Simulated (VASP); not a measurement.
# KNaAs4O6 (P6/mmm) in VASP: single point with PBE

Aim: the single point of KNaAs4O6 with PBE.

Everything below comes from runs of VASP 6.6.1. Logs are shortened: lines on timing, memory, paths and dates and some standing lists are left out, and cuts for length are marked.

### 1 The cell of the first run

The structure is hexagonal, space group P6/mmm (No. 191). Conventional cell: a = 5.319 Å, b = 5.319 Å, c = 9.428 Å, α = 90.00°, β = 90.00°, γ = 120.00°. As (site symmetry 3m) has 3 O at 1.84 Å within 2.4 Å. Within 4.8 Å of Na (site symmetry 6/mmm) lie 12 As at 3.62 Å and 12 O at 3.96 Å and 2 K at 4.71 Å. Within 2.4 Å of O (site symmetry 2mm) lie 2 As at 1.84 Å. Within 4.2 Å of K (site symmetry 6/mmm) lie 12 O at 3.20 Å and 12 As at 4.15 Å.

### 2 Single point, PBE

The input, INCAR:

```
  PREC = Accurate
  ENCUT = 520
  EDIFF = 1E-6
  ISMEAR = -1
  SIGMA = 0.1
  LREAL = F
  LASPH = T
  NELM = 60
  ALGO = Normal
  ISIF = 2
  LWAVE = F
  LCHARG = T
  GGA = PE
  LELF = T
  LVHAR = T
  NBANDS = 48
```

The input, KPOINTS:

```
Automatic mesh
0
Gamma
  8 8 4
```

The input, POSCAR:

```
KNaAs4O6
1.0
    2.6597420616      4.6068083857      0.0000000000
   -2.6597420616      4.6068083857      0.0000000000
    0.0000000000      0.0000000000      9.4279290840
As Na O K
4 1 6 1
Direct
    0.3333333333      0.3333333333      0.2031914970
    0.6666666667      0.6666666667      0.2031914970
    0.3333333333      0.3333333333      0.7968085030
    0.6666666667      0.6666666667      0.7968085030
    0.0000000000      0.0000000000      0.0000000000
    0.5000000000      0.5000000000      0.3113053056
    0.5000000000      0.0000000000      0.3113053056
    0.0000000000      0.5000000000      0.3113053056
    0.0000000000      0.5000000000      0.6886946944
    0.5000000000      0.0000000000      0.6886946944
    0.5000000000      0.5000000000      0.6886946944
    0.0000000000      0.0000000000      0.5000000000
```

Potentials or basis: VASP PAW PBE potentials, release 64 (As, Na_pv, O, K_sv).

Launch:

```bash
$ cat potpaw_PBE.64/As/POTCAR potpaw_PBE.64/Na_pv/POTCAR potpaw_PBE.64/O/POTCAR potpaw_PBE.64/K_sv/POTCAR > POTCAR
$ mpirun -np 1 vasp_std > vasp.out
```

OUTCAR:

```text
PREC = Accurate
   ENCUT = 520
   EDIFF = 1E-6
   ISMEAR = -1
   LREAL = F
   LASPH = T
   NELM = 60
   ISIF = 2
   GGA = PE

 ion  position               nearest neighbor table
   1  0.333  0.333  0.203-   7 1.84   8 1.84   6 1.84
   2  0.667  0.667  0.203-   7 1.84   8 1.84   6 1.84
   3  0.333  0.333  0.797-   9 1.84  10 1.84  11 1.84
   4  0.667  0.667  0.797-   9 1.84  10 1.84  11 1.84
   5  0.000  0.000  0.000-
   6  0.500  0.500  0.311-   1 1.84   2 1.84
   7  0.500  0.000  0.311-   1 1.84   2 1.84
   8  0.000  0.500  0.311-   1 1.84   2 1.84
   9  0.000  0.500  0.689-   3 1.84   4 1.84
  10  0.500  0.000  0.689-   3 1.84   4 1.84
  11  0.500  0.500  0.689-   3 1.84   4 1.84
  12  0.000  0.000  0.500-

  LATTYP: Found a hexagonal cell.
 ALAT       =     5.3194841232
 C/A-ratio  =     1.7723389836

  Lattice vectors:

 A1 = (   2.6597420616,  -4.6068083857,   0.0000000000)
 A2 = (   2.6597420616,   4.6068083857,   0.0000000000)
 A3 = (   0.0000000000,   0.0000000000,   9.4279290840)

Analysis of symmetry for initial positions (statically):
=====================================================================
 Subroutine PRICEL returns:
 Original cell was already a primitive cell.

 Routine SETGRP: Setting up the symmetry group for a
 hexagonal supercell.

 Subroutine GETGRP returns: Found 24 space group operations
 (whereof 24 operations were pure point group operations)
 out of a pool of 24 trial point group operations.

The static configuration has the point symmetry D_6h.

Analysis of symmetry for dynamics (positions and initial velocities):
=====================================================================
 Subroutine PRICEL returns:
 Original cell was already a primitive cell.

 Routine SETGRP: Setting up the symmetry group for a
 hexagonal supercell.

 Subroutine GETGRP returns: Found 24 space group operations
 (whereof 24 operations were pure point group operations)
 out of a pool of 24 trial point group operations.

The dynamic configuration has the point symmetry D_6h.

 Subroutine INISYM returns: Found 24 space group operations
 (whereof 24 operations are pure point group operations),
 and found     1 'primitive' translations

----------------------------------------------------------------------------------------

                                     Primitive cell

  volume of cell :     231.0394

  direct lattice vectors                    reciprocal lattice vectors
     2.659742062  4.606808386  0.000000000     0.187988154  0.108535011  0.000000000
    -2.659742062  4.606808386  0.000000000    -0.187988154  0.108535011  0.000000000
     0.000000000  0.000000000  9.427929084     0.000000000  0.000000000  0.106067832

  length of vectors
     5.319484123  5.319484123  9.427929084     0.217070023  0.217070023  0.106067832

  position of ions in fractional coordinates (direct lattice)
     0.333333333  0.333333333  0.203191497
     0.666666667  0.666666667  0.203191497
     0.333333333  0.333333333  0.796808503
     0.666666667  0.666666667  0.796808503
     0.000000000  0.000000000  0.000000000
     0.500000000  0.500000000  0.311305306
     0.500000000  1.000000000  0.311305306
     1.000000000  0.500000000  0.311305306
     1.000000000  0.500000000  0.688694694
     0.500000000  1.000000000  0.688694694
     0.500000000  0.500000000  0.688694694
     0.000000000  0.000000000  0.500000000

  ion indices of the primitive-cell ions
   primitive index   ion index
                 1           1
                 2           2
                 3           3
                 4           4
                 5           5
                 6           6
                 7           7
                 8           8
                 9           9
                10          10
                11          11
                12          12

----------------------------------------------------------------------------------------

 KPOINTS: Automatic mesh

Automatic generation of k-mesh.
 Grid dimensions read from file:
 generate k-points for:    8    8    4

 Generating k-lattice:

  Cartesian coordinates                     Fractional coordinates (reciprocal lattice)
     0.023498519  0.013566876  0.000000000     0.125000000 -0.000000000  0.000000000
    -0.023498519  0.013566876  0.000000000    -0.000000000  0.125000000  0.000000000
     0.000000000  0.000000000  0.026516958     0.000000000  0.000000000  0.250000000

  Length of vectors
     0.027133753  0.027133753  0.026516958

  Shift w.r.t. Gamma in fractional coordinates (k-lattice)
     0.000000000  0.000000000  0.000000000

 Subroutine IBZKPT returns following result:
 ===========================================

 Found     30 irreducible k-points:

 Following reciprocal coordinates:
            Coordinates               Weight
  0.000000  0.000000  0.000000      1.000000
  0.125000 -0.000000  0.000000      6.000000
  0.250000 -0.000000  0.000000      6.000000
  0.375000 -0.000000  0.000000      6.000000
  0.500000 -0.000000  0.000000      3.000000
  0.250000  0.125000  0.000000      6.000000
[... 16 lines left out ...]
  0.250000 -0.000000  0.500000      6.000000
  0.375000 -0.000000  0.500000      6.000000
 [... further k-points ...]
   k-points           NKPTS =     30   k-points in BZ     NKDIM =     30   number of bands    NBANDS=     48
   number of dos      NEDOS =    301   number of ions     NIONS =     12
   total plane-waves  NPLWV = 112000
   dimension x,y,z NGX =    40 NGY =   40 NGZ =   70
   dimension x,y,z NGXF=    80 NGYF=   80 NGZF=  140
   ions per type =               4   1   6   1
   NGX,Y,Z   is equivalent  to a cutoff of  12.50, 12.50, 12.34 a.u.
   NGXF,Y,Z  is equivalent  to a cutoff of  25.00, 25.00, 24.69 a.u.
 SYSTEM =  unknown system
   PREC   = accura    normal or accurate (medium, high low for compatibility)
   ISTART =      0    job   : 0-new  1-cont  2-samecut
   ICHARG =      2    charge: 1-file 2-atom 10-const
   ISPIN  =      1    spin polarized calculation?
   LNONCOLLINEAR =      F non collinear calculations
   LSORBIT =      F    spin-orbit coupling
   LASPH  =      T    aspherical Exc in radial PAW
   ENCUT  =  520.0 eV  38.22 Ry    6.18 a.u.   9.89  9.89 17.53*2*pi/ulx,y,z
   NELM   =     60;   NELMIN=  2; NELMDL= -5     # of ELM steps
   EDIFF  = 0.1E-05   stopping-criterion for ELM
   LREAL  =      F    real-space projection
   EDIFFG = 0.1E-04   stopping-criterion for IOM
   NSW    =      0    number of steps for IOM
   IBRION =     -1    ionic relax: 0-MD 1-quasi-New 2-CG
   NFREE  =      0    steps in history (QN), initial steepest desc. (CG)
   ISIF   =      2    stress and relaxation
   ISYM   =      2    0-nonsym 1-usesym 2-fastsym
   POTIM  = 0.5000    time-step for ionic-motion
   TEBEG  =    0.0;   TEEND  =   0.0 temperature during run
   PSTRESS=    0.0 pullay stress
   NELECT =      72.0000    total number of electrons
   NUPDOWN=      -1.0000    fix difference up-down
   EMIN   =  10.00;   EMAX   =-10.00  energy-range for DOS
   EFERMI =   0.00;   METHOD = LEGACY
   ISMEAR =    -1;   SIGMA  =   0.10  broadening in eV -4-tet -1-fermi 0-gaus
   EFERMI_NEDOS =   21; number of points for ismear=-14 and -15
   IALGO  =     38    algorithm
   IMIX   =      4    mixing-type and parameters
     AMIX     =   0.40;   BMIX     =  1.00
     AMIX_MAG =   1.60;   BMIX_MAG =  1.00
  volume/ion in A,a.u.               =      19.25       129.93
  Fermi-wavevector in a.u.,A,eV,Ry     =   1.109917  2.097438 16.761219  1.231915
  Thomas-Fermi vector in A             =   2.246462
   LORBIT       =      0    0 simple, 1 ext, 2 COOP (PROOUT), +10 PAW based schemes
   GGA     = PE    functional components
   LHFCALC =     F    Hartree Fock is set to
   AEXX    =    0.0000 exact exchange contribution
   IVDW    =     0    specifies the selected vdW correction
   LEPSILON=     F    determine dielectric tensor
   LRPA    =     F    only Hartree local field effects (RPA)
 non-spin polarized calculation
  energy-cutoff  :      520.00
  volume of cell :      231.04
 maximum number of plane-waves:      6243
   NGX = 19   NGY = 19   NGZ = 35

 number of electron      72.0000009 magnetization

 Free energy of the ion-electron system (eV)
  ---------------------------------------------------
  ext. energy  EPLUGINS =         0.00000000
  ---------------------------------------------------
  free energy    TOTEN  =       -63.80867715 eV

  energy without entropy =      -63.74127131  energy(sigma->0) =      -63.77497423

 E-fermi :   3.3324     XC(G=0):  -8.4578

 val. band max:        3.3039031730   @ k =   0.1250  -0.0000   0.0000
 cond. band min:       3.3678027512   @ k =   0.1250  -0.0000   0.2500
 fundamental gap:      0.0638995782
 Fermi energy:         3.3324279285

 k-point     1 :       0.0000    0.0000    0.0000
  band No.  band energies     occupation
      1     -27.5545      2.00000
      2     -21.8781      2.00000
      3     -21.8488      2.00000
      4     -21.8488      2.00000
      5     -19.3591      2.00000
      6     -19.3442      2.00000
[... 40 lines left out ...]
     47       6.4741      0.00000
     48       7.9115      0.00000

 k-point     2 :       0.1250   -0.0000    0.0000
  band No.  band energies     occupation
      1     -27.5544      2.00000
      2     -21.8781      2.00000
      3     -21.8489      2.00000
      4     -21.8489      2.00000
      5     -19.3065      2.00000
      6     -19.2912      2.00000
[... 1114 lines left out ...]
 k-point    24 :       0.3750   -0.0000    0.5000
  band No.  band energies     occupation
      1     -27.5538      2.00000
      2     -21.8779      2.00000
      3     -21.8494      2.00000
      4     -21.8490      2.00000
      5     -18.9360      2.00000
      6     -18.9241      2.00000
[... 40 lines left out ...]
     47       7.8387      0.00000
     48       8.0725      0.00000

 [... further k-points ...]

------------------------ aborting loop because EDIFF is reached ----------------------------------------

  FORCE on cell =-STRESS in cart. coord.  units (eV):
  Direction    XX          YY          ZZ          XY          YZ          ZX
  --------------------------------------------------------------------------------------
  -------------------------------------------------------------------------------------
  Total        0.9743646      0.9743646      0.7458582      0.0000000      0.0000000     -0.0000000
  in kB        6.7568782      6.7568782      5.1722661      0.0000000      0.0000000     -0.0000000
  external PRESSURE =       6.2286742 kB  Pullay stress =       0.0000000 kB

 VOLUME and BASIS-vectors are now :
 -----------------------------------------------------------------------------
  energy-cutoff  :      520.00
  volume of cell :      231.04
      direct lattice vectors                 reciprocal lattice vectors
     2.659742062  4.606808386  0.000000000     0.187988154  0.108535011  0.000000000
    -2.659742062  4.606808386  0.000000000    -0.187988154  0.108535011  0.000000000
     0.000000000  0.000000000  9.427929084     0.000000000  0.000000000  0.106067832

 POSITION                                       TOTAL-FORCE (eV/Angst)
 -----------------------------------------------------------------------------------
      0.00000      3.07121      1.91568         0.000000      0.000000     -0.203087
      0.00000      6.14241      1.91568         0.000000     -0.000000     -0.203087
      0.00000      3.07121      7.51225        -0.000000      0.000000      0.203087
      0.00000      6.14241      7.51225        -0.000000     -0.000000      0.203087
      0.00000      0.00000      0.00000         0.000000      0.000000      0.000000
      0.00000      4.60681      2.93496        -0.000000      0.000000      0.133522
      1.32987      2.30340      2.93496        -0.000000     -0.000000      0.133522
     -1.32987      2.30340      2.93496         0.000000     -0.000000      0.133522
     -1.32987      2.30340      6.49296         0.000000      0.000000     -0.133522
      1.32987      2.30340      6.49296         0.000000     -0.000000     -0.133522
      0.00000      4.60681      6.49296        -0.000000      0.000000     -0.133522
      0.00000      0.00000      4.71396         0.000000      0.000000      0.000000
 -----------------------------------------------------------------------------------
    total drift:                               -0.000000      0.000000      0.000000

  FREE ENERGIE OF THE ION-ELECTRON SYSTEM (eV)
  ---------------------------------------------------
  free  energy   TOTEN  =       -63.8086771462 eV

  energy  without entropy=      -63.7412713051  energy(sigma->0) =      -63.77497423
```

Wall time 9.5 min (1 thread of Oxide Virtual Turin-like, shared host); peak memory 0.47 GiB.

Results:

```yaml
Free_energy: -63.8087 eV
Pressure: 0.6 GPa
Largest_force: 0.203 eV/Å
Band_gap_on_the_k_mesh: zero (bands 36 and 37 overlap by 0.03 eV)
```

Forces in eV/Å, atoms in the order of the input:
```
As   0.000  0.000 -0.203
As   0.000  0.000 -0.203
As   0.000  0.000  0.203
As   0.000  0.000  0.203
Na   0.000  0.000  0.000
O    0.000  0.000  0.134
O    0.000  0.000  0.134
O    0.000  0.000  0.134
O    0.000  0.000 -0.134
O    0.000  0.000 -0.134
O    0.000  0.000 -0.134
K    0.000  0.000  0.000
```

Stress tensor (GPa, compression positive):
```
0.68 0.00 0.00
0.00 0.68 0.00
0.00 0.00 0.52
```
